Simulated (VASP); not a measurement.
# BMoPSeS (an interface model) in VASP: single point with r2SCAN+rVV10

Aim: the single point of BMoPSeS (an interface model) with r2SCAN+rVV10.

Program: VASP 6.6.1. These are calculated values, not measurements. Logs are shortened: lines on timing, memory, paths and dates and some standing lists are left out, and cuts for length are marked.

## 1. The cell of the first run

The cell holds layers of an interface, 5 atoms: a = 3.219 Å, b = 3.219 Å, c = 21.400 Å, α = 90.00°, β = 90.00°, γ = 120.00°.

## 2. Single point, r2SCAN+rVV10

POSCAR reads:

```
BMoPSeS
1.0
    3.2194158347      0.0000000000      0.0000000000
   -1.6097079173      2.7880958982      0.0000000000
    0.0000000000      0.0000000000     21.4000000000
S Mo Se B P
1 1 1 1 1
Direct
    0.6666666667      0.3333333333      0.3387853810
    0.3333333333      0.6666666667      0.4102106226
    0.6666666667      0.3333333333      0.4895077467
    0.3333333333      0.6666666667      0.6664942571
    0.6666666667      0.3333333333      0.6664973198
```

INCAR.step1 reads:

```
SYSTEM = BMoPSeS
PREC = Accurate
ENCUT = 460
ISMEAR = 0
SIGMA = 0.04
LREAL = .FALSE.
LASPH = .TRUE.
NELM = 120
LDIPOL = .TRUE.
IDIPOL = 3
DIPOL = 0.5 0.5 0.514
NBANDS = 25
GGA = PE
ALGO = Normal
EDIFF = 1E-5
LWAVE = .TRUE.
LCHARG = .FALSE.
GGA_COMPAT = .FALSE.
NELMDL = -8
```

INCAR.step2 reads:

```
SYSTEM = BMoPSeS
PREC = Accurate
ENCUT = 460
EDIFF = 1E-6
ISMEAR = 0
SIGMA = 0.04
LREAL = .FALSE.
LASPH = .TRUE.
NELM = 120
ALGO = Normal
ISIF = 2
LWAVE = .FALSE.
LCHARG = .FALSE.
LDIPOL = .TRUE.
IDIPOL = 3
DIPOL = 0.5 0.5 0.514
METAGGA = R2SCAN
LMIXTAU = .TRUE.
LUSE_VDW = .TRUE.
IVDW_NL = 2
BPARAM = 11.95
CPARAM = 0.0093
NBANDS = 25
ISTART = 1
GGA_COMPAT = .FALSE.
```

KPOINTS reads:

```
Automatic mesh
0
G
  12 12 1
  0 0 0
```

Potentials or basis: VASP PAW PBE potentials, release 64 (S, Mo_sv, Se, B, P).

Run with:

```console
$ cat potpaw_PBE.64/S/POTCAR potpaw_PBE.64/Mo_sv/POTCAR potpaw_PBE.64/Se/POTCAR potpaw_PBE.64/B/POTCAR potpaw_PBE.64/P/POTCAR > POTCAR
$ cp INCAR.step1 INCAR
$ mpirun -np 1 vasp_std > vasp.out
$ cp INCAR.step2 INCAR
$ mpirun -np 1 vasp_std > vasp.out
```

OUTCAR:

```text
SYSTEM = BMoPSeS
   PREC = Accurate
   ENCUT = 460
   EDIFF = 1E-6
   ISMEAR = 0
   LREAL = .FALSE.
   LASPH = .TRUE.
   NELM = 120
   ISIF = 2
   METAGGA = R2SCAN
   IVDW_NL = 2
   BPARAM = 11.95
   ISTART = 1

 ion  position               nearest neighbor table
   1  0.667  0.333  0.339-   2 2.41   2 2.41   2 2.41
   2  0.333  0.667  0.410-   1 2.41   1 2.41   1 2.41   3 2.52   3 2.52   3 2.52
   3  0.667  0.333  0.490-   2 2.52   2 2.52   2 2.52
   4  0.333  0.667  0.666-   5 1.86   5 1.86   5 1.86
   5  0.667  0.333  0.666-   4 1.86   4 1.86   4 1.86

  LATTYP: Found a hexagonal cell.
 ALAT       =     3.2194158347
 C/A-ratio  =     6.6471686476

  Lattice vectors:

 A1 = (   3.2194158347,   0.0000000000,   0.0000000000)
 A2 = (  -1.6097079173,   2.7880958982,   0.0000000000)
 A3 = (   0.0000000000,   0.0000000000,  21.4000000000)

Analysis of symmetry for initial positions (statically):
=====================================================================
 Subroutine PRICEL returns:
 Original cell was already a primitive cell.

 Routine SETGRP: Setting up the symmetry group for a
 hexagonal supercell.

 Subroutine GETGRP returns: Found  6 space group operations
 (whereof  6 operations were pure point group operations)
 out of a pool of 24 trial point group operations.

The static configuration has the point symmetry C_3v.

Analysis of symmetry for dynamics (positions and initial velocities):
=====================================================================
 Subroutine PRICEL returns:
 Original cell was already a primitive cell.

 Routine SETGRP: Setting up the symmetry group for a
 hexagonal supercell.

 Subroutine GETGRP returns: Found  6 space group operations
 (whereof  6 operations were pure point group operations)
 out of a pool of 24 trial point group operations.

The dynamic configuration has the point symmetry C_3v.

 Subroutine INISYM returns: Found  6 space group operations
 (whereof  6 operations are pure point group operations),
 and found     1 'primitive' translations

----------------------------------------------------------------------------------------

                                     Primitive cell

  volume of cell :     192.0873

  direct lattice vectors                    reciprocal lattice vectors
     3.219415835  0.000000000  0.000000000     0.310615357  0.179333860  0.000000000
    -1.609707917  2.788095898  0.000000000     0.000000000  0.358667720  0.000000000
     0.000000000  0.000000000 21.400000000     0.000000000  0.000000000  0.046728972

  length of vectors
     3.219415835  3.219415835 21.400000000     0.358667720  0.358667720  0.046728972

  position of ions in fractional coordinates (direct lattice)
     0.666666667  0.333333333  0.338785381
     0.333333333  0.666666667  0.410210623
     0.666666667  0.333333333  0.489507747
     0.333333333  0.666666667  0.666494257
     0.666666667  0.333333333  0.666497320

  ion indices of the primitive-cell ions
   primitive index   ion index
                 1           1
                 2           2
                 3           3
                 4           4
                 5           5

----------------------------------------------------------------------------------------

 KPOINTS: Automatic mesh

Automatic generation of k-mesh.
 Grid dimensions read from file:
 generate k-points for:   12   12    1

 Generating k-lattice:

  Cartesian coordinates                     Fractional coordinates (reciprocal lattice)
     0.025884613  0.014944488  0.000000000     0.083333333  0.000000000  0.000000000
     0.000000000  0.029888977  0.000000000     0.000000000  0.083333333  0.000000000
     0.000000000  0.000000000  0.046728972     0.000000000  0.000000000  1.000000000

  Length of vectors
     0.029888977  0.029888977  0.046728972

  Shift w.r.t. Gamma in fractional coordinates (k-lattice)
     0.000000000  0.000000000  0.000000000

 Subroutine IBZKPT returns following result:
 ===========================================

 Found     19 irreducible k-points:

 Following reciprocal coordinates:
            Coordinates               Weight
  0.000000  0.000000  0.000000      1.000000
  0.083333 -0.000000  0.000000      6.000000
  0.166667  0.000000  0.000000      6.000000
  0.250000  0.000000  0.000000      6.000000
  0.333333  0.000000  0.000000      6.000000
  0.416667  0.000000  0.000000      6.000000
[... 11 lines left out ...]
  0.333333  0.250000  0.000000     12.000000
  0.333333  0.333333  0.000000      2.000000
   k-points           NKPTS =     19   k-points in BZ     NKDIM =     19   number of bands    NBANDS=     25
   number of dos      NEDOS =    301   number of ions     NIONS =      5
   total plane-waves  NPLWV =  86400
   dimension x,y,z NGX =    24 NGY =   24 NGZ =  150
   dimension x,y,z NGXF=    48 NGYF=   48 NGZF=  300
   ions per type =               1   1   1   1   1
   NGX,Y,Z   is equivalent  to a cutoff of  12.39, 12.39, 11.65 a.u.
   NGXF,Y,Z  is equivalent  to a cutoff of  24.79, 24.79, 23.31 a.u.
 SYSTEM =  BMoPSeS
   PREC   = accura    normal or accurate (medium, high low for compatibility)
   ISTART =      1    job   : 0-new  1-cont  2-samecut
   ICHARG =      0    charge: 1-file 2-atom 10-const
   ISPIN  =      1    spin polarized calculation?
   LNONCOLLINEAR =      F non collinear calculations
   LSORBIT =      F    spin-orbit coupling
   LASPH  =      T    aspherical Exc in radial PAW
   ENCUT  =  460.0 eV  33.81 Ry    5.81 a.u.   5.63  5.63 37.42*2*pi/ulx,y,z
   NELM   =    120;   NELMIN=  2; NELMDL=  0     # of ELM steps
   EDIFF  = 0.1E-05   stopping-criterion for ELM
   LREAL  =      F    real-space projection
   EDIFFG = 0.1E-04   stopping-criterion for IOM
   NSW    =      0    number of steps for IOM
   IBRION =     -1    ionic relax: 0-MD 1-quasi-New 2-CG
   NFREE  =      0    steps in history (QN), initial steepest desc. (CG)
   ISIF   =      2    stress and relaxation
   ISYM   =      2    0-nonsym 1-usesym 2-fastsym
   POTIM  = 0.5000    time-step for ionic-motion
   TEBEG  =    0.0;   TEEND  =   0.0 temperature during run
   PSTRESS=    0.0 pullay stress
   NELECT =      34.0000    total number of electrons
   NUPDOWN=      -1.0000    fix difference up-down
   EMIN   =  10.00;   EMAX   =-10.00  energy-range for DOS
   EFERMI =   0.00;   METHOD = LEGACY
   ISMEAR =     0;   SIGMA  =   0.04  broadening in eV -4-tet -1-fermi 0-gaus
   EFERMI_NEDOS =   21; number of points for ismear=-14 and -15
   IALGO  =     38    algorithm
   IMIX   =      4    mixing-type and parameters
     AMIX     =   0.40;   BMIX     =  1.00
     AMIX_MAG =   1.60;   BMIX_MAG =  1.00
  volume/ion in A,a.u.               =      38.42       259.25
  Fermi-wavevector in a.u.,A,eV,Ry     =   0.919182  1.737003 11.495507  0.844896
  Thomas-Fermi vector in A             =   2.044347
   LORBIT       =      0    0 simple, 1 ext, 2 COOP (PROOUT), +10 PAW based schemes
   METAGGA = R2SCAN    functional components
   LHFCALC =     F    Hartree Fock is set to
   AEXX    =    0.0000 exact exchange contribution
   IVDW_NL    =     2    kernel type
   BPARAM     =11.9500
   IVDW    =     0    specifies the selected vdW correction
   LEPSILON=     F    determine dielectric tensor
   LRPA    =     F    only Hartree local field effects (RPA)
 non-spin polarized calculation
 Gauss-broadening in eV      SIGMA  =   0.04
  energy-cutoff  :      460.00
  volume of cell :      192.09
 maximum number of plane-waves:      4335
 NGX is ok and might be reduce to    24
   NGX = 11   NGY = 11   NGZ = 75

 number of electron      34.0000001 magnetization

 dipolmoment           0.000000      0.000000     -0.039763 electrons x Angstroem

 Free energy of the ion-electron system (eV)
  ---------------------------------------------------
  ext. energy  EPLUGINS =         0.00000000
  ---------------------------------------------------
  free energy    TOTEN  =       -66.59547668 eV

  energy without entropy =      -66.59547668  energy(sigma->0) =      -66.59547668

 E-fermi :  -0.3165     XC(G=0):  -5.4456

 val. band max:       -0.5309547212   @ k =   0.3333   0.3333   0.0000
 cond. band min:       0.5196534215   @ k =   0.3333   0.3333   0.0000
 fundamental gap:      1.0506081427
 Fermi energy:        -0.3164910722

 k-point     1 :       0.0000    0.0000    0.0000
  band No.  band energies     occupation
      1     -63.3841      2.00000
      2     -36.8254      2.00000
      3     -36.6020      2.00000
      4     -36.6020      2.00000
      5     -15.6082      2.00000
      6     -14.9249      2.00000
[... 17 lines left out ...]
     24       4.4153      0.00000
     25       5.2696      0.00000

 k-point     2 :       0.0833   -0.0000    0.0000
  band No.  band energies     occupation
      1     -63.3817      2.00000
      2     -36.8203      2.00000
      3     -36.6265      2.00000
      4     -36.6075      2.00000
      5     -15.5016      2.00000
      6     -14.8136      2.00000
[... 17 lines left out ...]
     24       4.8676      0.00000
     25       5.4856      0.00000

 k-point     3 :       0.1667    0.0000    0.0000
  band No.  band energies     occupation
      1     -63.3751      2.00000
      2     -36.8065      2.00000
      3     -36.6930      2.00000
      4     -36.6227      2.00000
      5     -15.1968      2.00000
      6     -14.4831      2.00000
[... 412 lines left out ...]
 k-point    18 :       0.3333    0.2500    0.0000
  band No.  band energies     occupation
      1     -63.3447      2.00000
      2     -36.8975      2.00000
      3     -36.7877      2.00000
      4     -36.7426      2.00000
      5     -13.3957      2.00000
      6     -13.2063      2.00000
[... 17 lines left out ...]
     24       6.4121      0.00000
     25       6.8104      0.00000

 k-point    19 :       0.3333    0.3333    0.0000
  band No.  band energies     occupation
      1     -63.3435      2.00000
      2     -36.8710      2.00000
      3     -36.8291      2.00000
      4     -36.7400      2.00000
      5     -13.3107      2.00000
      6     -13.1589      2.00000
[... 17 lines left out ...]
     24       6.9839      0.00000
     25       6.9858      0.00000

------------------------ aborting loop because EDIFF is reached ----------------------------------------

 vacuum level on the upper side and lower side of the slab       (xc-potential included)        -0.297         0.488

  FORCE on cell =-STRESS in cart. coord.  units (eV):
  Direction    XX          YY          ZZ          XY          YZ          ZX
  --------------------------------------------------------------------------------------
  -------------------------------------------------------------------------------------
  Total       -0.0977535     -0.0977535      0.1096402     -0.0000000      0.0000000      0.0000000
  in kB       -0.8153504     -0.8153504      0.9144962     -0.0000000      0.0000000      0.0000000
  external PRESSURE =      -0.2387349 kB  Pullay stress =       0.0000000 kB

 VOLUME and BASIS-vectors are now :
 -----------------------------------------------------------------------------
  energy-cutoff  :      460.00
  volume of cell :      192.09
      direct lattice vectors                 reciprocal lattice vectors
     3.219415835  0.000000000  0.000000000     0.310615357  0.179333860  0.000000000
    -1.609707917  2.788095898  0.000000000     0.000000000  0.358667720  0.000000000
     0.000000000  0.000000000 21.400000000     0.000000000  0.000000000  0.046728972

 POSITION                                       TOTAL-FORCE (eV/Angst)
 -----------------------------------------------------------------------------------
      1.60971      0.92937      7.25001         0.000000     -0.000000     -0.016806
     -0.00000      1.85873      8.77851        -0.000000     -0.000000     -0.057154
      1.60971      0.92937     10.47547        -0.000000     -0.000000      0.071051
     -0.00000      1.85873     14.26298        -0.000000      0.000000      0.000435
      1.60971      0.92937     14.26304        -0.000000     -0.000000      0.002473
 -----------------------------------------------------------------------------------
    total drift:                                0.000002     -0.000001      0.000658

  FREE ENERGIE OF THE ION-ELECTRON SYSTEM (eV)
  ---------------------------------------------------
  free  energy   TOTEN  =       -66.5954766779 eV

  energy  without entropy=      -66.5954766779  energy(sigma->0) =      -66.59547668

 vacuum level on the upper side and lower side of the slab         4.861         5.664
```

Wall time 13 min (1 thread of Intel Xeon 8481C, shared host); peak memory 0.68 GiB.

Results:

* Free energy: -66.5955 eV
* Largest force: 0.071 eV/Å
* Band gap on the k mesh: 1.05 eV

Forces in eV/Å, atoms in the order of the input:
```
S    0.000  0.000 -0.017
Mo   0.000  0.000 -0.057
Se   0.000  0.000  0.071
B    0.000  0.000  0.000
P    0.000  0.000  0.002
```

Caveat: the PAW data sets were made with another functional, which shifts forces and pressure a little.
